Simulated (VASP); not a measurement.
# LaHgAs (P4/nmm) in VASP: single point with PBE

Aim: the single point of LaHgAs with PBE.

Program: VASP 6.6.1. These are calculated values, not measurements. Logs are shortened: lines on timing, memory, paths and dates and some standing lists are left out, and cuts for length are marked.

## (1) The cell of the first run

The structure is tetragonal, space group P4/nmm (No. 129). The conventional cell has a = 4.306 Å, b = 4.306 Å, c = 8.776 Å, α = 90.00°, β = 90.00°, γ = 90.00°. La (site symmetry 4mm) has 5 As at 3.04 to 3.10 Å and 4 Hg at 3.37 Å within 4.0 Å. Within 4.0 Å of Hg (site symmetry -4m2) lie 4 Hg at 3.04 Å and 4 La at 3.37 Å and 4 As at 3.82 Å. Within 4.0 Å of As (site symmetry 4mm) lie 5 La at 3.04 to 3.10 Å and 4 Hg at 3.82 Å and 4 As at 3.92 Å.

## (2) Single point, PBE

Contents of POSCAR:

```
LaHgAs
1.0
    4.3056880000      0.0000000000      0.0000000000
    0.0000000000      4.3056880000      0.0000000000
    0.0000000000      0.0000000000      8.7762610000
La Hg As
2 2 2
Direct
    0.0000000000      0.5000000000      0.2950000000
    0.5000000000      0.0000000000      0.7050000000
    0.0000000000      0.0000000000      0.0000000000
    0.5000000000      0.5000000000      0.0000000000
    0.0000000000      0.5000000000      0.6410000000
    0.5000000000      0.0000000000      0.3590000000
```

Contents of INCAR.step1:

```
SYSTEM = LaHgAs
ALGO     = Normal         ! electronic algorithm
EDIFF    = 1E-6           ! SCF threshold, eV
ENCUT    = 400            ! plane-wave cutoff, eV
GGA      = PE             ! functional
GGA_COMPAT= .False.      
ISIF     = 2              ! what is computed and relaxed
ISMEAR   = 1              ! smearing method
LASPH    = .True.         ! aspherical terms in the spheres
LCHARG   = .True.         ! write CHGCAR
LMAXMIX  = 6              ! l up to which the mixer works
LORBIT   = 11             ! projections on sites
LREAL    = .False.        ! projectors in reciprocal space
LWAVE    = .False.        ! write WAVECAR
NBANDS   = 37             ! bands
NEDOS    = 2001           ! points of the DOS
NELM     = 200            ! most SCF steps
PREC     = Accurate       ! precision mode
SIGMA    = 0.0146         ! smearing width, eV
```

Contents of KPOINTS.step1:

```
k-points
0
Gamma
  6 6 3
  0 0 0
```

Contents of INCAR.step2:

```
SYSTEM = LaHgAs
ALGO     = Normal         ! electronic algorithm
EDIFF    = 1E-6           ! SCF threshold, eV
ENCUT    = 400            ! plane-wave cutoff, eV
GGA      = PE             ! functional
GGA_COMPAT= .False.      
ICHARG   = 11             ! starting density
ISIF     = 2              ! what is computed and relaxed
ISMEAR   = -5             ! smearing method
LASPH    = .True.         ! aspherical terms in the spheres
LCHARG   = .False.        ! write CHGCAR
LMAXMIX  = 6              ! l up to which the mixer works
LORBIT   = 10             ! projections on sites
LREAL    = .False.        ! projectors in reciprocal space
LWAVE    = .False.        ! write WAVECAR
NBANDS   = 37             ! bands
NEDOS    = 2001           ! points of the DOS
NELM     = 200            ! most SCF steps
PREC     = Accurate       ! precision mode
SIGMA    = 0.0146         ! smearing width, eV
```

Contents of KPOINTS.step2:

```
k-points
0
Gamma
  9 9 5
  0 0 0
```

Potentials or basis: VASP PAW PBE potentials, release 64 (La, Hg, As).

Command:

```sh
$ cat potpaw_PBE.64/La/POTCAR potpaw_PBE.64/Hg/POTCAR potpaw_PBE.64/As/POTCAR > POTCAR
$ cp INCAR.step1 INCAR
$ cp KPOINTS.step1 KPOINTS
$ mpirun -np 1 vasp_std > vasp.out
$ cp INCAR.step2 INCAR
$ cp KPOINTS.step2 KPOINTS
$ mpirun -np 1 vasp_std > vasp.out
```

OUTCAR:

```text
SYSTEM = LaHgAs
   EDIFF = 1E-6
   ENCUT = 400
   GGA = PE
   ICHARG = 11
   ISIF = 2
   ISMEAR = -5
   LASPH = .True.
   LORBIT = 10
   LREAL = .False.
   NELM = 200
   PREC = Accurate

 ion  position               nearest neighbor table
   1  0.000  0.500  0.295-   5 3.04   6 3.10   6 3.10   6 3.10   6 3.10   3 3.37   4 3.37   4 3.37
                             3 3.37
   2  0.500  0.000  0.705-   6 3.04   5 3.10   5 3.10   5 3.10   5 3.10   3 3.37   3 3.37   4 3.37
                             4 3.37
   3  0.000  0.000  0.000-   4 3.04   4 3.04   4 3.04   4 3.04   2 3.37   2 3.37   1 3.37   1 3.37

   4  0.500  0.500  0.000-   3 3.04   3 3.04   3 3.04   3 3.04   2 3.37   1 3.37   1 3.37   2 3.37

   5  0.000  0.500  0.641-   1 3.04   2 3.10   2 3.10   2 3.10   2 3.10
   6  0.500  0.000  0.359-   2 3.04   1 3.10   1 3.10   1 3.10   1 3.10

  LATTYP: Found a simple tetragonal cell.
 ALAT       =     4.3056880000
 C/A-ratio  =     2.0382946930

  Lattice vectors:

 A1 = (   4.3056880000,   0.0000000000,   0.0000000000)
 A2 = (   0.0000000000,   4.3056880000,   0.0000000000)
 A3 = (   0.0000000000,   0.0000000000,   8.7762610000)

Analysis of symmetry for initial positions (statically):
=====================================================================
 Subroutine PRICEL returns:
 Original cell was already a primitive cell.

 Routine SETGRP: Setting up the symmetry group for a
 simple tetragonal supercell.

 Subroutine GETGRP returns: Found 16 space group operations
 (whereof  8 operations were pure point group operations)
 out of a pool of 16 trial point group operations.

The static configuration has the point symmetry D_2d.
 The point group associated with its full space group is D_4h.

Analysis of symmetry for dynamics (positions and initial velocities):
=====================================================================
 Subroutine PRICEL returns:
 Original cell was already a primitive cell.

 Routine SETGRP: Setting up the symmetry group for a
 simple tetragonal supercell.

 Subroutine GETGRP returns: Found 16 space group operations
 (whereof  8 operations were pure point group operations)
 out of a pool of 16 trial point group operations.

The dynamic configuration has the point symmetry D_2d.
 The point group associated with its full space group is D_4h.

 Subroutine INISYM returns: Found 16 space group operations
 (whereof  8 operations are pure point group operations),
 and found     1 'primitive' translations

----------------------------------------------------------------------------------------

                                     Primitive cell

  volume of cell :     162.7027

  direct lattice vectors                    reciprocal lattice vectors
     4.305688000  0.000000000  0.000000000     0.232250920  0.000000000  0.000000000
     0.000000000  4.305688000  0.000000000     0.000000000  0.232250920  0.000000000
     0.000000000  0.000000000  8.776261000     0.000000000  0.000000000  0.113943740

  length of vectors
     4.305688000  4.305688000  8.776261000     0.232250920  0.232250920  0.113943740

  position of ions in fractional coordinates (direct lattice)
     0.000000000  0.500000000  0.295000000
     0.500000000  0.000000000  0.705000000
     0.000000000  0.000000000  0.000000000
     0.500000000  0.500000000  0.000000000
     0.000000000  0.500000000  0.641000000
     0.500000000  0.000000000  0.359000000

  ion indices of the primitive-cell ions
   primitive index   ion index
                 1           1
                 2           2
                 3           3
                 4           4
                 5           5
                 6           6

----------------------------------------------------------------------------------------

 KPOINTS: k-points

Automatic generation of k-mesh.
 Grid dimensions read from file:
 generate k-points for:    9    9    5

 Generating k-lattice:

  Cartesian coordinates                     Fractional coordinates (reciprocal lattice)
     0.025805658  0.000000000  0.000000000     0.111111111  0.000000000  0.000000000
     0.000000000  0.025805658  0.000000000     0.000000000  0.111111111  0.000000000
     0.000000000  0.000000000  0.022788748     0.000000000  0.000000000  0.200000000

  Length of vectors
     0.025805658  0.025805658  0.022788748

  Shift w.r.t. Gamma in fractional coordinates (k-lattice)
     0.000000000  0.000000000  0.000000000

 TETIRR: Found    593 inequivalent tetrahedra from     2430

 Subroutine IBZKPT returns following result:
 ===========================================

 Found     45 irreducible k-points:

 Following reciprocal coordinates:
            Coordinates               Weight
  0.000000  0.000000  0.000000      1.000000
  0.111111  0.000000  0.000000      4.000000
  0.222222  0.000000  0.000000      4.000000
  0.333333  0.000000  0.000000      4.000000
  0.444444  0.000000  0.000000      4.000000
  0.111111  0.111111  0.000000      4.000000
[... 16 lines left out ...]
  0.333333  0.111111  0.200000     16.000000
  0.444444  0.111111  0.200000     16.000000
 [... further k-points ...]
   k-points           NKPTS =     45   k-points in BZ     NKDIM =     45   number of bands    NBANDS=     37
   number of dos      NEDOS =   2001   number of ions     NIONS =      6
   total plane-waves  NPLWV =  47040
   dimension x,y,z NGX =    28 NGY =   28 NGZ =   60
   dimension x,y,z NGXF=    56 NGYF=   56 NGZF=  120
   ions per type =               2   2   2
   NGX,Y,Z   is equivalent  to a cutoff of  10.81, 10.81, 11.37 a.u.
   NGXF,Y,Z  is equivalent  to a cutoff of  21.62, 21.62, 22.73 a.u.
 SYSTEM =  LaHgAs
   PREC   = accura    normal or accurate (medium, high low for compatibility)
   ISTART =      0    job   : 0-new  1-cont  2-samecut
   ICHARG =     11    charge: 1-file 2-atom 10-const
   ISPIN  =      1    spin polarized calculation?
   LNONCOLLINEAR =      F non collinear calculations
   LSORBIT =      F    spin-orbit coupling
   LASPH  =      T    aspherical Exc in radial PAW
   ENCUT  =  400.0 eV  29.40 Ry    5.42 a.u.   7.02  7.02 14.31*2*pi/ulx,y,z
   NELM   =    200;   NELMIN=  2; NELMDL=  0     # of ELM steps
   EDIFF  = 0.1E-05   stopping-criterion for ELM
   LREAL  =      F    real-space projection
   EDIFFG = 0.1E-04   stopping-criterion for IOM
   NSW    =      0    number of steps for IOM
   IBRION =     -1    ionic relax: 0-MD 1-quasi-New 2-CG
   NFREE  =      0    steps in history (QN), initial steepest desc. (CG)
   ISIF   =      2    stress and relaxation
   ISYM   =      2    0-nonsym 1-usesym 2-fastsym
   POTIM  = 0.5000    time-step for ionic-motion
   TEBEG  =    0.0;   TEEND  =   0.0 temperature during run
   PSTRESS=    0.0 pullay stress
   NELECT =      56.0000    total number of electrons
   NUPDOWN=      -1.0000    fix difference up-down
   EMIN   =  10.00;   EMAX   =-10.00  energy-range for DOS
   EFERMI =   0.00;   METHOD = LEGACY
   ISMEAR =    -5;   SIGMA  =   0.01  broadening in eV -4-tet -1-fermi 0-gaus
   EFERMI_NEDOS =   21; number of points for ismear=-14 and -15
   IALGO  =     38    algorithm
   IMIX   =      4    mixing-type and parameters
     AMIX     =   0.40;   BMIX     =  1.00
     AMIX_MAG =   1.60;   BMIX_MAG =  1.00
  volume/ion in A,a.u.               =      27.12       183.00
  Fermi-wavevector in a.u.,A,eV,Ry     =   1.147288  2.168061 17.908952  1.316271
  Thomas-Fermi vector in A             =   2.283969
   LORBIT       =     10    0 simple, 1 ext, 2 COOP (PROOUT), +10 PAW based schemes
   GGA     = PE    functional components
   LHFCALC =     F    Hartree Fock is set to
   AEXX    =    0.0000 exact exchange contribution
   IVDW    =     0    specifies the selected vdW correction
   LEPSILON=     F    determine dielectric tensor
   LRPA    =     F    only Hartree local field effects (RPA)
 non-spin polarized calculation
 Fermi weights with tetrahedron method with Bloechl corrections
  energy-cutoff  :      400.00
  volume of cell :      162.70
 maximum number of plane-waves:      2973

 number of electron      55.9999985 magnetization

 Free energy of the ion-electron system (eV)
  ---------------------------------------------------
  ext. energy  EPLUGINS =         0.00000000
  ---------------------------------------------------
  free energy    TOTEN  =       -24.41847564 eV

  energy without entropy =      -24.41847564  energy(sigma->0) =      -24.41847564

 E-fermi :   5.3276     XC(G=0): -10.0425

 val. band max:        5.4375488795   @ k =   0.0000   0.0000   0.2000
 cond. band min:       5.2759765870   @ k =   0.3333   0.3333   0.2000
 fundamental gap:     -0.1615722925
 Fermi energy:         5.3276093532

 k-point     1 :       0.0000    0.0000    0.0000
  band No.  band energies     occupation
      1     -27.0075      2.00000
      2     -26.9970      2.00000
      3     -11.0277      2.00000
      4     -10.8218      2.00000
      5     -10.6605      2.00000
      6     -10.6605      2.00000
[... 29 lines left out ...]
     36       7.7386      0.00000
     37       7.7855      0.00000

 k-point     2 :       0.1111    0.0000    0.0000
  band No.  band energies     occupation
      1     -27.0056      2.00000
      2     -26.9956      2.00000
      3     -11.0200      2.00000
      4     -10.8273      2.00000
      5     -10.6993      2.00000
      6     -10.6730      2.00000
[... 29 lines left out ...]
     36       7.7265      0.00000
     37       7.7773      0.00000
[... 838 lines left out ...]
     36       7.7499      0.00000
     37       7.8137      0.00000

 k-point    24 :       0.4444    0.1111    0.2000
  band No.  band energies     occupation
      1     -26.9877      2.00000
      2     -26.9861      2.00000
      3     -11.0201      2.00000
      4     -11.0110      2.00000
      5     -10.8507      2.00000
      6     -10.8334      2.00000
[... 29 lines left out ...]
     36       7.7110      0.00000
     37       7.7951      0.00000

 [... further k-points ...]

------------------------ aborting loop because EDIFF is reached ----------------------------------------

  FORCE on cell =-STRESS in cart. coord.  units (eV):
  Direction    XX          YY          ZZ          XY          YZ          ZX
  --------------------------------------------------------------------------------------
  -------------------------------------------------------------------------------------
  Total        1.6181261      1.6181261      0.7076232      0.0000000      0.0000000      0.0000000
  in kB       15.9341282     15.9341282      6.9681583      0.0000000      0.0000000      0.0000000
  external PRESSURE =      12.9454716 kB  Pullay stress =       0.0000000 kB

 VOLUME and BASIS-vectors are now :
 -----------------------------------------------------------------------------
  energy-cutoff  :      400.00
  volume of cell :      162.70
      direct lattice vectors                 reciprocal lattice vectors
     4.305688000  0.000000000  0.000000000     0.232250920  0.000000000  0.000000000
     0.000000000  4.305688000  0.000000000     0.000000000  0.232250920  0.000000000
     0.000000000  0.000000000  8.776261000     0.000000000  0.000000000  0.113943740

 POSITION                                       TOTAL-FORCE (eV/Angst)
 -----------------------------------------------------------------------------------
      0.00000      2.15284      2.58900        -0.000000      0.000000      1.581273
      2.15284      0.00000      6.18726         0.000000     -0.000000     -1.581273
      0.00000      0.00000      0.00000        -0.000000      0.000000      0.000000
      2.15284      2.15284      0.00000         0.000000     -0.000000      0.000000
      0.00000      2.15284      5.62558        -0.000000     -0.000000      0.754672
      2.15284      0.00000      3.15068        -0.000000      0.000000     -0.754672
 -----------------------------------------------------------------------------------
    total drift:                               -0.000000      0.000000     -0.000000

  FREE ENERGIE OF THE ION-ELECTRON SYSTEM (eV)
  ---------------------------------------------------
  free  energy   TOTEN  =       -24.4184756351 eV

  energy  without entropy=      -24.4184756351  energy(sigma->0) =      -24.41847564

 total charge

# of ion       s       p       d       f       tot
--------------------------------------------------
    1        2.018   5.644   0.701   0.149   8.511
    2        2.018   5.644   0.701   0.149   8.511
    3        0.954   0.246   9.303   0.000  10.503
    4        0.954   0.246   9.303   0.000  10.503
    5        1.234   1.545   0.011   0.000   2.790
    6        1.234   1.545   0.011   0.000   2.790
--------------------------------------------------
tot          8.411  14.870  20.029   0.298  43.608
```

It took 4.5 min on 1 thread of Intel Xeon (Emerald Rapids), shared host; peak memory 0.33 GiB.

What came out:

```
Valence electrons inside the program's atomic spheres : La 8.51; Hg 10.50; As 2.79
```

Caveat: spin-orbit coupling is left out, which moves the levels of the heavy elements.
